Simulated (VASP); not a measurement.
# SiTe3 (Fm-3m) in VASP: a series of runs

SiTe3 is run at these levels: PBE; tasks: single point.

All numbers are computed with VASP 6.6.1; they aren't measurements. Logs are shortened: lines on timing, memory, paths and dates and some standing lists are left out, and cuts for length are marked.

**1. The cell of the first run**

It takes space group Fm-3m (No. 225, cubic). The conventional cell has a = 7.446 Å, b = 7.446 Å, c = 7.446 Å, α = 90.00°, β = 90.00°, γ = 90.00°. Within 4.2 Å of Si (site symmetry m-3m) lie 14 Te at 3.22 to 3.72 Å. Te (site symmetry -43m) has 4 Si at 3.22 Å and 10 Te at 3.22 to 3.72 Å within 4.2 Å. Within 4.2 Å of Te (site symmetry m-3m) lie 8 Te at 3.22 Å and 6 Si at 3.72 Å.

The cell was generated, and may not be a known phase.

**2. Single point, PBE**

INCAR reads:

```
  ALGO = Normal
  EDIFF = 1E-6
  ENCUT = 500
  GGA = PE
  GGA_COMPAT = False
  ISIF = 2
  ISMEAR = 0
  LASPH = True
  LCHARG = False
  LREAL = False
  LWAVE = False
  NBANDS = 19
  NELM = 120
  PREC = Accurate
  SIGMA = 0.1
```

KPOINTS reads:

```
k-points
0
Gamma
  12 12 12
```

POSCAR reads:

```
SiTe3
1.0
    0.0000000000      3.7228600334      3.7228600334
    3.7228600334      0.0000000000      3.7228600334
    3.7228600334      3.7228600334      0.0000000000
Si Te
1 3
Direct
    0.0000000000      0.0000000000      0.0000000000
    0.7500000000      0.7500000000      0.7500000000
    0.5000000000      0.5000000000      0.5000000000
    0.2500000000      0.2500000000      0.2500000000
```

Potentials or basis: VASP PAW PBE potentials, release 64 (Si, Te).

Run with:

```sh
cat potpaw_PBE.64/Si/POTCAR potpaw_PBE.64/Te/POTCAR > POTCAR
mpirun -np 1 vasp_std > vasp.out
```

OUTCAR:

```text
EDIFF = 1E-6
   ENCUT = 500
   GGA = PE
   ISIF = 2
   ISMEAR = 0
   LASPH = True
   LREAL = False
   NELM = 120
   PREC = Accurate

 ion  position               nearest neighbor table
   1  0.000  0.000  0.000-   2 3.22   2 3.22   2 3.22   2 3.22   4 3.22   4 3.22   4 3.22   4 3.22

   2  0.750  0.750  0.750-   3 3.22   3 3.22   3 3.22   1 3.22   3 3.22   1 3.22   1 3.22   1 3.22

   3  0.500  0.500  0.500-   4 3.22   4 3.22   4 3.22   2 3.22   4 3.22   2 3.22   2 3.22   2 3.22

   4  0.250  0.250  0.250-   1 3.22   1 3.22   1 3.22   1 3.22   3 3.22   3 3.22   3 3.22   3 3.22

  LATTYP: Found a face centered cubic cell.
 ALAT       =     7.4457200668

  Lattice vectors:

 A1 = (   0.0000000000,   3.7228600334,   3.7228600334)
 A2 = (   3.7228600334,   0.0000000000,   3.7228600334)
 A3 = (   3.7228600334,   3.7228600334,   0.0000000000)

Analysis of symmetry for initial positions (statically):
=====================================================================
 Subroutine PRICEL returns:
 Original cell was already a primitive cell.

 Routine SETGRP: Setting up the symmetry group for a
 face centered cubic supercell.

 Subroutine GETGRP returns: Found 48 space group operations
 (whereof 48 operations were pure point group operations)
 out of a pool of 48 trial point group operations.

The static configuration has the point symmetry O_h .

Analysis of symmetry for dynamics (positions and initial velocities):
=====================================================================
 Subroutine PRICEL returns:
 Original cell was already a primitive cell.

 Routine SETGRP: Setting up the symmetry group for a
 face centered cubic supercell.

 Subroutine GETGRP returns: Found 48 space group operations
 (whereof 48 operations were pure point group operations)
 out of a pool of 48 trial point group operations.

The dynamic configuration has the point symmetry O_h .

 Subroutine INISYM returns: Found 48 space group operations
 (whereof 48 operations are pure point group operations),
 and found     1 'primitive' translations

----------------------------------------------------------------------------------------

                                     Primitive cell

  volume of cell :     103.1953

  direct lattice vectors                    reciprocal lattice vectors
     0.000000000  3.722860033  3.722860033    -0.134305345  0.134305345  0.134305345
     3.722860033  0.000000000  3.722860033     0.134305345 -0.134305345  0.134305345
     3.722860033  3.722860033  0.000000000     0.134305345  0.134305345 -0.134305345

  length of vectors
     5.264919150  5.264919150  5.264919150     0.232623681  0.232623681  0.232623681

  position of ions in fractional coordinates (direct lattice)
     0.000000000  0.000000000  0.000000000
     0.750000000  0.750000000  0.750000000
     0.500000000  0.500000000  0.500000000
     0.250000000  0.250000000  0.250000000

  ion indices of the primitive-cell ions
   primitive index   ion index
                 1           1
                 2           2
                 3           3
                 4           4

----------------------------------------------------------------------------------------

 KPOINTS: k-points

Automatic generation of k-mesh.
 Grid dimensions read from file:
 generate k-points for:   12   12   12

 Generating k-lattice:

  Cartesian coordinates                     Fractional coordinates (reciprocal lattice)
    -0.011192112  0.011192112  0.011192112     0.083333333  0.000000000  0.000000000
     0.011192112 -0.011192112  0.011192112     0.000000000  0.083333333  0.000000000
     0.011192112  0.011192112 -0.011192112     0.000000000  0.000000000  0.083333333

  Length of vectors
     0.019385307  0.019385307  0.019385307

  Shift w.r.t. Gamma in fractional coordinates (k-lattice)
     0.000000000  0.000000000  0.000000000

 Subroutine IBZKPT returns following result:
 ===========================================

 Found     72 irreducible k-points:

 Following reciprocal coordinates:
            Coordinates               Weight
  0.000000  0.000000  0.000000      1.000000
  0.083333  0.000000  0.000000      8.000000
  0.166667  0.000000  0.000000      8.000000
  0.250000  0.000000  0.000000      8.000000
  0.333333  0.000000  0.000000      8.000000
  0.416667  0.000000  0.000000      8.000000
[... 16 lines left out ...]
  0.500000  0.166667  0.000000     24.000000
 -0.416667  0.166667  0.000000     24.000000
 [... further k-points ...]
   k-points           NKPTS =     72   k-points in BZ     NKDIM =     72   number of bands    NBANDS=     19
   number of dos      NEDOS =    301   number of ions     NIONS =      4
   total plane-waves  NPLWV =  64000
   dimension x,y,z NGX =    40 NGY =   40 NGZ =   40
   dimension x,y,z NGXF=    80 NGYF=   80 NGZF=   80
   ions per type =               1   3
   NGX,Y,Z   is equivalent  to a cutoff of  12.63, 12.63, 12.63 a.u.
   NGXF,Y,Z  is equivalent  to a cutoff of  25.26, 25.26, 25.26 a.u.
 SYSTEM =  unknown system
   PREC   = accura    normal or accurate (medium, high low for compatibility)
   ISTART =      0    job   : 0-new  1-cont  2-samecut
   ICHARG =      2    charge: 1-file 2-atom 10-const
   ISPIN  =      1    spin polarized calculation?
   LNONCOLLINEAR =      F non collinear calculations
   LSORBIT =      F    spin-orbit coupling
   LASPH  =      T    aspherical Exc in radial PAW
   ENCUT  =  500.0 eV  36.75 Ry    6.06 a.u.   9.60  9.60  9.60*2*pi/ulx,y,z
   NELM   =    120;   NELMIN=  2; NELMDL= -5     # of ELM steps
   EDIFF  = 0.1E-05   stopping-criterion for ELM
   LREAL  =      F    real-space projection
   EDIFFG = 0.1E-04   stopping-criterion for IOM
   NSW    =      0    number of steps for IOM
   IBRION =     -1    ionic relax: 0-MD 1-quasi-New 2-CG
   NFREE  =      0    steps in history (QN), initial steepest desc. (CG)
   ISIF   =      2    stress and relaxation
   ISYM   =      2    0-nonsym 1-usesym 2-fastsym
   POTIM  = 0.5000    time-step for ionic-motion
   TEBEG  =    0.0;   TEEND  =   0.0 temperature during run
   PSTRESS=    0.0 pullay stress
   NELECT =      22.0000    total number of electrons
   NUPDOWN=      -1.0000    fix difference up-down
   EMIN   =  10.00;   EMAX   =-10.00  energy-range for DOS
   EFERMI =   0.00;   METHOD = LEGACY
   ISMEAR =     0;   SIGMA  =   0.10  broadening in eV -4-tet -1-fermi 0-gaus
   EFERMI_NEDOS =   21; number of points for ismear=-14 and -15
   IALGO  =     38    algorithm
   IMIX   =      4    mixing-type and parameters
     AMIX     =   0.40;   BMIX     =  1.00
     AMIX_MAG =   1.60;   BMIX_MAG =  1.00
  volume/ion in A,a.u.               =      25.80       174.10
  Fermi-wavevector in a.u.,A,eV,Ry     =   0.977978  1.848110 13.013165  0.956441
  Thomas-Fermi vector in A             =   2.108718
   LORBIT       =      0    0 simple, 1 ext, 2 COOP (PROOUT), +10 PAW based schemes
   GGA     = PE    functional components
   LHFCALC =     F    Hartree Fock is set to
   AEXX    =    0.0000 exact exchange contribution
   IVDW    =     0    specifies the selected vdW correction
   LEPSILON=     F    determine dielectric tensor
   LRPA    =     F    only Hartree local field effects (RPA)
 non-spin polarized calculation
 Gauss-broadening in eV      SIGMA  =   0.10
  energy-cutoff  :      500.00
  volume of cell :      103.20
 maximum number of plane-waves:      2685
   NGX = 19   NGY = 19   NGZ = 19

 number of electron      21.9999998 magnetization

 Free energy of the ion-electron system (eV)
  ---------------------------------------------------
  ext. energy  EPLUGINS =         0.00000000
  ---------------------------------------------------
  free energy    TOTEN  =       -12.84864265 eV

  energy without entropy =      -12.83724426  energy(sigma->0) =      -12.84294346

 E-fermi :   7.9156     XC(G=0): -10.1447

 val. band max:        7.8918023701   @ k =   0.4167   0.2500   0.0833
 cond. band min:       7.9190021999   @ k =   0.4167   0.4167   0.0000
 fundamental gap:      0.0271998298
 Fermi energy:         7.9156337873

 k-point     1 :       0.0000    0.0000    0.0000
  band No.  band energies     occupation
      1      -6.0555      2.00000
      2      -2.1298      2.00000
      3      -1.2905      2.00000
      4       2.5765      2.00000
      5       4.3546      2.00000
      6       4.3546      2.00000
[... 11 lines left out ...]
     18      12.1619      0.00000
     19      18.0810      0.00000

 k-point     2 :       0.0833    0.0000    0.0000
  band No.  band energies     occupation
      1      -6.0070      2.00000
      2      -2.1813      2.00000
      3      -1.3685      2.00000
      4       2.4392      2.00000
      5       3.8153      2.00000
      6       4.0653      2.00000
[... 11 lines left out ...]
     18      12.0881      0.00000
     19      17.8438      0.00000

 k-point     3 :       0.1667    0.0000    0.0000
  band No.  band energies     occupation
      1      -5.8628      2.00000
      2      -2.3439      2.00000
      3      -1.5753      2.00000
      4       2.0828      2.00000
      5       3.6084      2.00000
      6       3.7903      2.00000
[... 11 lines left out ...]
     18      11.8588      0.00000
     19      17.3342      0.00000

 k-point     4 :       0.2500    0.0000    0.0000
  band No.  band energies     occupation
      1      -5.6277      2.00000
      2      -2.6513      2.00000
      3      -1.8089      2.00000
      4       1.6593      2.00000
      5       3.5892      2.00000
      6       3.5892      2.00000
[... 11 lines left out ...]
     18      12.4013      0.00000
     19      16.9404      0.00000

 k-point     5 :       0.3333    0.0000    0.0000
  band No.  band energies     occupation
      1      -5.3146      2.00000
      2      -3.0974      2.00000
      3      -1.9703      2.00000
      4       1.3054      2.00000
      5       3.4621      2.00000
      6       3.4621      2.00000
[... 11 lines left out ...]
     18      13.4291      0.00000
     19      16.1487      0.00000

 k-point     6 :       0.4167    0.0000    0.0000
  band No.  band energies     occupation
      1      -4.9629      2.00000
      2      -3.5705      2.00000
      3      -2.0547      2.00000
      4       1.0796      2.00000
      5       3.3978      2.00000
      6       3.3978      2.00000
[... 11 lines left out ...]
     18      14.6096      0.00000
     19      15.4540      0.00000

 k-point     7 :       0.5000    0.0000    0.0000
  band No.  band energies     occupation
      1      -4.7518      2.00000
      2      -3.8286      2.00000
      3      -2.0807      2.00000
      4       1.0025      2.00000
      5       3.3793      2.00000
      6       3.3793      2.00000
[... 11 lines left out ...]
     18      15.7768      0.00000
     19      15.8849      0.00000

 k-point     8 :       0.0833    0.0833    0.0000
  band No.  band energies     occupation
      1      -5.9908      2.00000
      2      -2.1951      2.00000
      3      -1.3945      2.00000
      4       2.3925      2.00000
      5       3.7034      2.00000
      6       3.7034      2.00000
[... 256 lines left out ...]
 k-point    20 :       0.2500    0.1667    0.0000
  band No.  band energies     occupation
      1      -5.6241      2.00000
      2      -2.5075      2.00000
      3      -1.9208      2.00000
      4       1.5518      2.00000
      5       2.8458      2.00000
      6       2.9949      2.00000
[... 11 lines left out ...]
     18      13.2786      0.00000
     19      16.9043      0.00000

 k-point    21 :       0.3333    0.1667    0.0000
  band No.  band energies     occupation
      1      -5.3635      2.00000
      2      -2.7849      2.00000
      3      -2.1715      2.00000
      4       1.1401      2.00000
      5       2.7073      2.00000
      6       3.2989      2.00000
[... 11 lines left out ...]
     18      14.2708      0.00000
     19      16.4102      0.00000

 k-point    22 :       0.4167    0.1667    0.0000
  band No.  band energies     occupation
      1      -5.0334      2.00000
      2      -3.2009      2.00000
      3      -2.3319      2.00000
      4       0.8176      2.00000
      5       2.6688      2.00000
      6       3.8662      2.00000
[... 11 lines left out ...]
     18      15.2403      0.00000
     19      15.3996      0.00000

 k-point    23 :       0.5000    0.1667    0.0000
  band No.  band energies     occupation
      1      -4.6953      2.00000
      2      -3.6174      2.00000
      3      -2.4123      2.00000
      4       0.6407      2.00000
      5       2.7292      2.00000
      6       3.6602      2.00000
[... 11 lines left out ...]
     18      14.9608      0.00000
     19      15.7399      0.00000

 k-point    24 :      -0.4167    0.1667    0.0000
  band No.  band energies     occupation
      1      -4.6199      2.00000
      2      -3.7055      2.00000
      3      -2.4337      2.00000
      4       0.6250      2.00000
      5       2.8847      2.00000
      6       3.4698      2.00000
[... 11 lines left out ...]
     18      15.4720      0.00000
     19      15.5039      0.00000

 [... further k-points ...]

------------------------ aborting loop because EDIFF is reached ----------------------------------------

  FORCE on cell =-STRESS in cart. coord.  units (eV):
  Direction    XX          YY          ZZ          XY          YZ          ZX
  --------------------------------------------------------------------------------------
  -------------------------------------------------------------------------------------
  Total       -0.0484121     -0.0484121     -0.0484121      0.0000000      0.0000000     -0.0000000
  in kB       -0.7516298     -0.7516298     -0.7516298      0.0000000      0.0000000     -0.0000000
  external PRESSURE =      -0.7516298 kB  Pullay stress =       0.0000000 kB

 VOLUME and BASIS-vectors are now :
 -----------------------------------------------------------------------------
  energy-cutoff  :      500.00
  volume of cell :      103.20
      direct lattice vectors                 reciprocal lattice vectors
     0.000000000  3.722860033  3.722860033    -0.134305345  0.134305345  0.134305345
     3.722860033  0.000000000  3.722860033     0.134305345 -0.134305345  0.134305345
     3.722860033  3.722860033  0.000000000     0.134305345  0.134305345 -0.134305345

 POSITION                                       TOTAL-FORCE (eV/Angst)
 -----------------------------------------------------------------------------------
      0.00000      0.00000      0.00000         0.000000     -0.000000     -0.000000
      5.58429      5.58429      5.58429         0.000000     -0.000000      0.000000
      3.72286      3.72286      3.72286         0.000000     -0.000000     -0.000000
      1.86143      1.86143      1.86143        -0.000000      0.000000     -0.000000
 -----------------------------------------------------------------------------------
    total drift:                               -0.000000      0.000000      0.000000

  FREE ENERGIE OF THE ION-ELECTRON SYSTEM (eV)
  ---------------------------------------------------
  free  energy   TOTEN  =       -12.8486426521 eV

  energy  without entropy=      -12.8372442627  energy(sigma->0) =      -12.84294346
```

It took 78 s on 1 thread of Intel Xeon 8481C, shared host; peak memory 0.31 GiB.

Results:

```
Free energy            : -12.8486 eV
Pressure               : -0.1 GPa
Band gap on the k mesh : zero (bands 11 and 12 overlap by 2.56 eV)
```

Levels at points of the mesh, in eV from the Fermi level:
| k point | band 7 | band 8 | band 9 | band 10 | band 11 | band 12 | band 13 | band 14 | band 15 | band 16 |
| --- | --- | --- | --- | --- | --- | --- | --- | --- | --- | --- |
| (0.00, 0.00, 0.00) | -3.56 | -3.47 | -3.47 | -3.47 | -1.95 | -1.95 | -1.95 | 2.88 | 2.88 | 4.25 |
| (0.50, 0.00, 0.00) | -3.59 | -3.59 | -2.08 | -1.73 | 0.61 | 0.61 | 1.56 | 1.56 | 1.78 | 2.94 |
| (0.50, 0.50, 0.00) | -1.22 | -0.91 | -0.42 | -0.42 | 0.29 | 0.29 | 0.44 | 1.65 | 3.12 | 3.12 |

Caveat: spin-orbit coupling is left out, which moves the levels of the heavy elements.

**3. Single point, PBE**

This run uses another cell than the first one, of 37.26 Å³/atom.

INCAR reads:

```
ALGO = Normal
EDIFF = 1E-6
ENCUT = 500
GGA = PE
GGA_COMPAT = F
ISIF = 2
ISMEAR = 0
LASPH = T
LCHARG = T
LELF = T
LREAL = F
LVHAR = T
LWAVE = F
NBANDS = 19
NELM = 120
PREC = Accurate
SIGMA = 0.1
```

KPOINTS reads:

```
k-points
0
Gamma
  4 4 4
```

POSCAR reads:

```
SiTe3
1.0
    0.0000000000      4.2083200000      4.2083200000
    4.2083200000      0.0000000000      4.2083200000
    4.2083200000      4.2083200000      0.0000000000
Si Te
1 3
Direct
    0.0000000000      0.0000000000      0.0000000000
    0.7500000000      0.7500000000      0.7500000000
    0.5000000000      0.5000000000      0.5000000000
    0.2500000000      0.2500000000      0.2500000000
```

Potentials or basis: VASP PAW PBE potentials, release 64 (Si, Te).

Run with:

```sh
cat potpaw_PBE.64/Si/POTCAR potpaw_PBE.64/Te/POTCAR > POTCAR
mpirun -np 1 vasp_std > vasp.out
```

Run time: 36 s. Hardware: 1 thread of Intel Xeon 8481C, shared host; peak memory 0.31 GiB.

It converged, with:

```
Free energy            : -11.1147 eV
Pressure               : -8.5 GPa
Band gap on the k mesh : zero (bands 11 and 12 overlap by 1.54 eV)
```

Levels at points of the mesh, in eV from the Fermi level:
```tsv
k point	band 6	band 7	band 8	band 9	band 10	band 11	band 12	band 13	band 14	band 15
(0.00, 0.00, 0.00)	-2.28	-2.28	-2.19	-2.19	-2.19	-1.19	-1.19	-1.19	2.28	2.28
(0.50, 0.00, 0.00)	-2.94	-2.25	-2.25	-2.05	-1.60	0.35	0.35	0.63	1.25	1.25
(0.50, 0.50, 0.00)	-3.91	-1.45	-1.40	-0.39	-0.39	0.02	0.05	0.05	0.94	1.94
```

Caveat: the cell stands under tension; spin-orbit coupling is left out, which moves the levels of the heavy elements.

The gap in the log of VASP goes by the Fermi energy; the results here count the filled bands.